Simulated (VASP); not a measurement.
A run of VASP 6.6.1:

The input INCAR:

```
SYSTEM = SiC
PREC = Accurate
ENCUT = 520
EDIFF = 1E-6
ISMEAR = -1
SIGMA = 0.02
LREAL = .FALSE.
LASPH = .TRUE.
NELM = 80
ALGO = Normal
ISIF = 2
LWAVE = .FALSE.
LCHARG = .FALSE.
GGA = PE
NBANDS = 16
```

KPOINTS

```
regular mesh
0
G
  12 12 6
  0 0 0
```

The input POSCAR:

```
SiC
1.0
    2.9234338163      0.0000000000      0.0000000000
   -1.4617169081      2.5317679512      0.0000000000
    0.0000000000      0.0000000000      4.7987321827
Si C
2 2
Direct
    0.3333333333      0.6666666667      0.4996982067
    0.6666666667      0.3333333333      0.9996982067
    0.3333333333      0.6666666667      0.8753017933
    0.6666666667      0.3333333333      0.3753017933
```

Potentials or basis: VASP PAW PBE potentials, release 64 (Si, C).

Command:

```console
$ cat potpaw_PBE.64/Si/POTCAR potpaw_PBE.64/C/POTCAR > POTCAR
$ mpirun -np 1 vasp_std > vasp.out
```

Hardware: 1 thread of Intel(R) Xeon(R) Platinum 8488C (Sapphire Rapids) (shared host).

Question: How long does it take, and how much memory?

Answer: It took 19 s on 1 thread of Intel(R) Xeon(R) Platinum 8488C (Sapphire Rapids), on a shared host, peak memory 0.16 GiB. Counts: scf iterations 12, k points 76.
